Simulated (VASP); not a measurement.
# SrTiO3 (Pm-3m) in VASP: further runs

Runs on SrTiO3. Level: LDA. Tasks: single point, relaxation of cell and atoms.

Everything below comes from runs of VASP 6.6.1. Logs are shortened: lines on timing, memory, paths and dates and some standing lists are left out, and cuts for length are marked.

## (1) The cell of the first run

Symmetry: Pm-3m, No. 221, cubic system. Conventional cell: a = 3.824 Å, b = 3.824 Å, c = 3.824 Å, α = 90.00°, β = 90.00°, γ = 90.00°. Within 3.6 Å of Sr (site symmetry m-3m) lie 12 O at 2.70 Å and 8 Ti at 3.31 Å. Ti (site symmetry m-3m) has 6 O at 1.91 Å within 2.5 Å. O (site symmetry 4/mmm) has 2 Ti at 1.91 Å within 2.5 Å.

## (2) Single point, LDA

Contents of INCAR:

```
PREC = Accurate
ENCUT = 600
EDIFF = 1E-6
ISMEAR = 0
SIGMA = 0.02
LREAL = F
LASPH = T
NELM = 120
ALGO = Normal
ISIF = 2
LWAVE = F
LCHARG = F
NBANDS = 28
GGA_COMPAT = F
```

Contents of KPOINTS:

```
regular mesh
0
Gamma
  8 8 8
```

Contents of POSCAR:

```
SrTiO3
1.0
    3.8241094210      0.0000000000      0.0000000000
    0.0000000000      3.8241094210      0.0000000000
    0.0000000000      0.0000000000      3.8241094210
Sr Ti O
1 1 3
Direct
    0.5000000000      0.5000000000      0.5000000000
    0.0000000000      0.0000000000      0.0000000000
    0.5000000000      0.0000000000      0.0000000000
    0.0000000000      0.5000000000      0.0000000000
    0.0000000000      0.0000000000      0.5000000000
```

Potentials or basis: VASP PAW LDA potentials, release 64 (Sr_sv, Ti_sv, O).

Command:

```console
$ cat potpaw_LDA.64/Sr_sv/POTCAR potpaw_LDA.64/Ti_sv/POTCAR potpaw_LDA.64/O/POTCAR > POTCAR
$ mpirun -np 1 vasp_std > vasp.out
```

OUTCAR:

```text
PREC = Accurate
   ENCUT = 600
   EDIFF = 1E-6
   ISMEAR = 0
   LREAL = F
   LASPH = T
   NELM = 120
   ISIF = 2

 ion  position               nearest neighbor table
   1  0.500  0.500  0.500-   3 2.70   4 2.70   5 2.70   3 2.70   4 2.70   3 2.70   5 2.70   3 2.70
                             4 2.70   5 2.70   4 2.70   5 2.70   2 3.31   2 3.31   2 3.31   2 3.31
   2  0.000  0.000  0.000-   3 1.91   4 1.91   5 1.91   5 1.91   4 1.91   3 1.91   1 3.31   1 3.31
                             1 3.31   1 3.31   1 3.31   1 3.31   1 3.31   1 3.31
   3  0.500  0.000  0.000-   2 1.91   2 1.91   1 2.70   1 2.70   1 2.70   1 2.70
   4  0.000  0.500  0.000-   2 1.91   2 1.91   1 2.70   1 2.70   1 2.70   1 2.70
   5  0.000  0.000  0.500-   2 1.91   2 1.91   1 2.70   1 2.70   1 2.70   1 2.70

  LATTYP: Found a simple cubic cell.
 ALAT       =     3.8241094210

  Lattice vectors:

 A1 = (   3.8241094210,   0.0000000000,   0.0000000000)
 A2 = (   0.0000000000,   3.8241094210,   0.0000000000)
 A3 = (   0.0000000000,   0.0000000000,   3.8241094210)

Analysis of symmetry for initial positions (statically):
=====================================================================
 Subroutine PRICEL returns:
 Original cell was already a primitive cell.

 Routine SETGRP: Setting up the symmetry group for a
 simple cubic supercell.

 Subroutine GETGRP returns: Found 48 space group operations
 (whereof 48 operations were pure point group operations)
 out of a pool of 48 trial point group operations.

The static configuration has the point symmetry O_h .

Analysis of symmetry for dynamics (positions and initial velocities):
=====================================================================
 Subroutine PRICEL returns:
 Original cell was already a primitive cell.

 Routine SETGRP: Setting up the symmetry group for a
 simple cubic supercell.

 Subroutine GETGRP returns: Found 48 space group operations
 (whereof 48 operations were pure point group operations)
 out of a pool of 48 trial point group operations.

The dynamic configuration has the point symmetry O_h .

 Subroutine INISYM returns: Found 48 space group operations
 (whereof 48 operations are pure point group operations),
 and found     1 'primitive' translations

----------------------------------------------------------------------------------------

                                     Primitive cell

  volume of cell :      55.9231

  direct lattice vectors                    reciprocal lattice vectors
     3.824109421  0.000000000  0.000000000     0.261498794  0.000000000  0.000000000
     0.000000000  3.824109421  0.000000000     0.000000000  0.261498794  0.000000000
     0.000000000  0.000000000  3.824109421     0.000000000  0.000000000  0.261498794

  length of vectors
     3.824109421  3.824109421  3.824109421     0.261498794  0.261498794  0.261498794

  position of ions in fractional coordinates (direct lattice)
     0.500000000  0.500000000  0.500000000
     0.000000000  0.000000000  0.000000000
     0.500000000  0.000000000  0.000000000
     0.000000000  0.500000000  0.000000000
     0.000000000  0.000000000  0.500000000

  ion indices of the primitive-cell ions
   primitive index   ion index
                 1           1
                 2           2
                 3           3
                 4           4
                 5           5

----------------------------------------------------------------------------------------

 KPOINTS: regular mesh

Automatic generation of k-mesh.
 Grid dimensions read from file:
 generate k-points for:    8    8    8

 Generating k-lattice:

  Cartesian coordinates                     Fractional coordinates (reciprocal lattice)
     0.032687349  0.000000000  0.000000000     0.125000000  0.000000000  0.000000000
     0.000000000  0.032687349  0.000000000     0.000000000  0.125000000  0.000000000
     0.000000000  0.000000000  0.032687349     0.000000000  0.000000000  0.125000000

  Length of vectors
     0.032687349  0.032687349  0.032687349

  Shift w.r.t. Gamma in fractional coordinates (k-lattice)
     0.000000000  0.000000000  0.000000000

 Subroutine IBZKPT returns following result:
 ===========================================

 Found     35 irreducible k-points:

 Following reciprocal coordinates:
            Coordinates               Weight
  0.000000  0.000000  0.000000      1.000000
  0.125000  0.000000  0.000000      6.000000
  0.250000  0.000000  0.000000      6.000000
  0.375000  0.000000  0.000000      6.000000
  0.500000  0.000000  0.000000      3.000000
  0.125000  0.125000  0.000000     12.000000
[... 16 lines left out ...]
  0.375000  0.375000  0.125000     24.000000
  0.500000  0.375000  0.125000     24.000000
 [... further k-points ...]
   k-points           NKPTS =     35   k-points in BZ     NKDIM =     35   number of bands    NBANDS=     28
   number of dos      NEDOS =    301   number of ions     NIONS =      5
   total plane-waves  NPLWV =  32768
   dimension x,y,z NGX =    32 NGY =   32 NGZ =   32
   dimension x,y,z NGXF=    64 NGYF=   64 NGZF=   64
   ions per type =               1   1   3
   NGX,Y,Z   is equivalent  to a cutoff of  13.91, 13.91, 13.91 a.u.
   NGXF,Y,Z  is equivalent  to a cutoff of  27.82, 27.82, 27.82 a.u.
 SYSTEM =  unknown system
   PREC   = accura    normal or accurate (medium, high low for compatibility)
   ISTART =      0    job   : 0-new  1-cont  2-samecut
   ICHARG =      2    charge: 1-file 2-atom 10-const
   ISPIN  =      1    spin polarized calculation?
   LNONCOLLINEAR =      F non collinear calculations
   LSORBIT =      F    spin-orbit coupling
   LASPH  =      T    aspherical Exc in radial PAW
   ENCUT  =  600.0 eV  44.10 Ry    6.64 a.u.   7.64  7.64  7.64*2*pi/ulx,y,z
   NELM   =    120;   NELMIN=  2; NELMDL= -5     # of ELM steps
   EDIFF  = 0.1E-05   stopping-criterion for ELM
   LREAL  =      F    real-space projection
   EDIFFG = 0.1E-04   stopping-criterion for IOM
   NSW    =      0    number of steps for IOM
   IBRION =     -1    ionic relax: 0-MD 1-quasi-New 2-CG
   NFREE  =      0    steps in history (QN), initial steepest desc. (CG)
   ISIF   =      2    stress and relaxation
   ISYM   =      2    0-nonsym 1-usesym 2-fastsym
   POTIM  = 0.5000    time-step for ionic-motion
   TEBEG  =    0.0;   TEEND  =   0.0 temperature during run
   PSTRESS=    0.0 pullay stress
   NELECT =      40.0000    total number of electrons
   NUPDOWN=      -1.0000    fix difference up-down
   EMIN   =  10.00;   EMAX   =-10.00  energy-range for DOS
   EFERMI =   0.00;   METHOD = LEGACY
   ISMEAR =     0;   SIGMA  =   0.02  broadening in eV -4-tet -1-fermi 0-gaus
   EFERMI_NEDOS =   21; number of points for ismear=-14 and -15
   IALGO  =     38    algorithm
   IMIX   =      4    mixing-type and parameters
     AMIX     =   0.40;   BMIX     =  1.00
     AMIX_MAG =   1.60;   BMIX_MAG =  1.00
  volume/ion in A,a.u.               =      11.18        75.48
  Fermi-wavevector in a.u.,A,eV,Ry     =   1.464079  2.766708 29.164461  2.143527
  Thomas-Fermi vector in A             =   2.580098
   LORBIT       =      0    0 simple, 1 ext, 2 COOP (PROOUT), +10 PAW based schemes
   GGA     = CA    functional components
   LHFCALC =     F    Hartree Fock is set to
   AEXX    =    0.0000 exact exchange contribution
   IVDW    =     0    specifies the selected vdW correction
   LEPSILON=     F    determine dielectric tensor
   LRPA    =     F    only Hartree local field effects (RPA)
 non-spin polarized calculation
 Gauss-broadening in eV      SIGMA  =   0.02
  energy-cutoff  :      600.00
  volume of cell :       55.92
 maximum number of plane-waves:      1888
 NGX is ok and might be reduce to    32

 number of electron      40.0000014 magnetization

 Free energy of the ion-electron system (eV)
  ---------------------------------------------------
  ext. energy  EPLUGINS =         0.00000000
  ---------------------------------------------------
  free energy    TOTEN  =       -44.15201456 eV

  energy without entropy =      -44.15201456  energy(sigma->0) =      -44.15201456

 E-fermi :   4.6871     XC(G=0): -12.1247

 val. band max:        4.4143331574   @ k =   0.5000   0.5000   0.5000
 cond. band min:       6.2687759872   @ k =   0.0000   0.0000   0.0000
 fundamental gap:      1.8544428298
 Fermi energy:         4.6871012655

 k-point     1 :       0.0000    0.0000    0.0000
  band No.  band energies     occupation
      1     -51.0564      2.00000
      2     -27.9013      2.00000
      3     -27.7559      2.00000
      4     -27.7559      2.00000
      5     -27.7559      2.00000
      6     -12.9465      2.00000
[... 20 lines left out ...]
     27       9.7283      0.00000
     28      10.9864      0.00000

 k-point     2 :       0.1250    0.0000    0.0000
  band No.  band energies     occupation
      1     -51.0561      2.00000
      2     -27.9204      2.00000
      3     -27.7553      2.00000
      4     -27.7553      2.00000
      5     -27.7461      2.00000
      6     -12.9626      2.00000
[... 20 lines left out ...]
     27      10.0425      0.00000
     28      11.3713      0.00000

 k-point     3 :       0.2500    0.0000    0.0000
  band No.  band energies     occupation
      1     -51.0552      2.00000
      2     -27.9622      2.00000
      3     -27.7537      2.00000
      4     -27.7537      2.00000
      5     -27.7264      2.00000
      6     -13.0650      2.00000
[... 20 lines left out ...]
     27      10.8405      0.00000
     28      12.4038      0.00000

 k-point     4 :       0.3750    0.0000    0.0000
  band No.  band energies     occupation
      1     -51.0544      2.00000
      2     -28.0008      2.00000
      3     -27.7521      2.00000
      4     -27.7521      2.00000
      5     -27.7096      2.00000
      6     -13.2107      2.00000
[... 578 lines left out ...]
     27      12.7510      0.00000
     28      13.1194      0.00000

 k-point    23 :       0.3750    0.3750    0.1250
  band No.  band energies     occupation
      1     -51.0520      2.00000
      2     -27.9129      2.00000
      3     -27.8367      2.00000
      4     -27.7712      2.00000
      5     -27.7587      2.00000
      6     -12.5244      2.00000
[... 20 lines left out ...]
     27      12.9536      0.00000
     28      13.3140      0.00000

 k-point    24 :       0.5000    0.3750    0.1250
  band No.  band energies     occupation
      1     -51.0517      2.00000
      2     -27.9009      2.00000
      3     -27.8361      2.00000
      4     -27.7891      2.00000
      5     -27.7626      2.00000
      6     -12.4251      2.00000
[... 20 lines left out ...]
     27      13.2433      0.00000
     28      13.4422      0.00000

 [... further k-points ...]

------------------------ aborting loop because EDIFF is reached ----------------------------------------

  FORCE on cell =-STRESS in cart. coord.  units (eV):
  Direction    XX          YY          ZZ          XY          YZ          ZX
  --------------------------------------------------------------------------------------
  -------------------------------------------------------------------------------------
  Total        2.0797909      2.0797909      2.0797909     -0.0000000      0.0000000     -0.0000000
  in kB       59.5853272     59.5853272     59.5853272     -0.0000000      0.0000000     -0.0000000
  external PRESSURE =      59.5853272 kB  Pullay stress =       0.0000000 kB

 VOLUME and BASIS-vectors are now :
 -----------------------------------------------------------------------------
  energy-cutoff  :      600.00
  volume of cell :       55.92
      direct lattice vectors                 reciprocal lattice vectors
     3.824109421  0.000000000  0.000000000     0.261498794  0.000000000  0.000000000
     0.000000000  3.824109421  0.000000000     0.000000000  0.261498794  0.000000000
     0.000000000  0.000000000  3.824109421     0.000000000  0.000000000  0.261498794

 POSITION                                       TOTAL-FORCE (eV/Angst)
 -----------------------------------------------------------------------------------
      1.91205      1.91205      1.91205         0.000000      0.000000      0.000000
      0.00000      0.00000      0.00000         0.000000      0.000000      0.000000
      1.91205      0.00000      0.00000         0.000000      0.000000      0.000000
      0.00000      1.91205      0.00000         0.000000      0.000000      0.000000
      0.00000      0.00000      1.91205         0.000000      0.000000      0.000000
 -----------------------------------------------------------------------------------
    total drift:                                0.000000      0.000000     -0.000000

  FREE ENERGIE OF THE ION-ELECTRON SYSTEM (eV)
  ---------------------------------------------------
  free  energy   TOTEN  =       -44.1520145596 eV

  energy  without entropy=      -44.1520145596  energy(sigma->0) =      -44.15201456
```

It took 44 s on 1 thread of Intel Xeon 8481C, shared host; peak memory 0.2 GiB.

Results:

* Free energy: -44.1520 eV
* Pressure: 6.0 GPa
* Band gap on the k mesh: 1.85 eV (least direct gap 2.17 eV)

Caveat: the cell stands under pressure. A k mesh can miss the band edges.

## (3) Relaxation of cell and atoms, LDA, target pressure 5 GPa, at which the enthalpy is minimised

This run uses another cell than the first one, of 11.91 Å³/atom.

Contents of INCAR:

```
SYSTEM = SrTiO3
  ALGO = Normal
  EDIFF = 1E-7
  EDIFFG = -0.002
  ENCUT = 600
  GGA_COMPAT = .FALSE.
  IBRION = 2
  ISIF = 3
  ISMEAR = 0
  LASPH = .TRUE.
  LCHARG = .FALSE.
  LREAL = .FALSE.
  LWAVE = .FALSE.
  NELM = 120
  NELMIN = 4
  NSW = 100
  PREC = Accurate
  PSTRESS = 50.0
  SIGMA = 0.02
```

Contents of KPOINTS:

```
k-points
0
G
  8 8 8
  0 0 0
```

POSCAR: that of step 2 with these lines changed.

```diff
@@ -2,5 +2,5 @@
 1.0
-    3.8241094210      0.0000000000      0.0000000000
-    0.0000000000      3.8241094210      0.0000000000
-    0.0000000000      0.0000000000      3.8241094210
+    3.9052800000      0.0000000000      0.0000000000
+    0.0000000000      3.9052800000      0.0000000000
+    0.0000000000      0.0000000000      3.9052800000
 Sr Ti O
```

Potentials or basis: VASP PAW LDA potentials, release 64 (Sr_sv, Ti_sv, O).

Command:

```console
$ cat potpaw_LDA.64/Sr_sv/POTCAR potpaw_LDA.64/Ti_sv/POTCAR potpaw_LDA.64/O/POTCAR > POTCAR
$ mpirun -np 1 vasp_std > vasp.out
```

It took 2.8 min on 1 thread of Intel Xeon 8481C, shared host; peak memory 0.21 GiB.

Results (log left out):

```
Free energy                                                : -44.1691 eV
Relaxed volume                                             : 11.23 Å³/atom
Relaxed cell                                               : a = 3.829 Å, b = 3.829 Å, c = 3.829 Å, α = 90.00°, β = 90.00°, γ = 90.00°
Space group after relaxing (to 0.1 Å)                      : Pm-3m (No. 221)
Energy change on relaxing (the run minimises the enthalpy) : -4.6 meV/atom
Ionic steps                                                : 7
Pressure after relaxing                                    : 5.0 GPa
Band gap on the k mesh                                     : 1.85 eV (least direct gap 2.17 eV)
```

Step by step:
```tsv
step	energy change (eV)	largest force (eV/Å)	pressure (GPa)	volume (Å³)
1	0.0000	0.0000	-6.54	59.56
2	0.2814	0.0000	22.48	52.46
3	-0.0244	0.0000	4.82	56.20
4	-0.0224	0.0000	5.07	56.13
5	-0.0236	0.0000	4.93	56.17
6	-0.0230	0.0000	4.97	56.15
7	-0.0228	0.0000	5.00	56.15
```

Final structure:
```
Sr Ti O
1.0
     3.82916    0.00000    0.00000
     0.00000    3.82916    0.00000
     0.00000    0.00000    3.82916
Sr Ti O
1 1 3
Direct
  0.50000 0.50000 0.50000
  0.00000 0.00000 0.00000
  0.50000 0.00000 0.00000
  0.00000 0.50000 0.00000
  0.00000 0.00000 0.50000
```

Levels at points of the mesh, in eV from the valence-band top:
```csv
k point,band 18,band 19,band 20,band 21,band 22,band 23
"(0.00, 0.00, 0.00)",-0.32,-0.32,-0.32,1.85,1.85,1.85
"(0.50, 0.00, 0.00)",-2.24,-0.72,-0.72,2.06,4.05,4.05
"(0.50, 0.50, 0.00)",-1.64,-1.64,-0.11,4.06,4.06,4.52
"(0.50, 0.50, 0.50)",0.00,0.00,0.00,4.81,4.81,4.81
```

Caveat: the cell is relaxed towards a set pressure, so the run minimises the enthalpy, not the energy. A k mesh can miss the band edges.
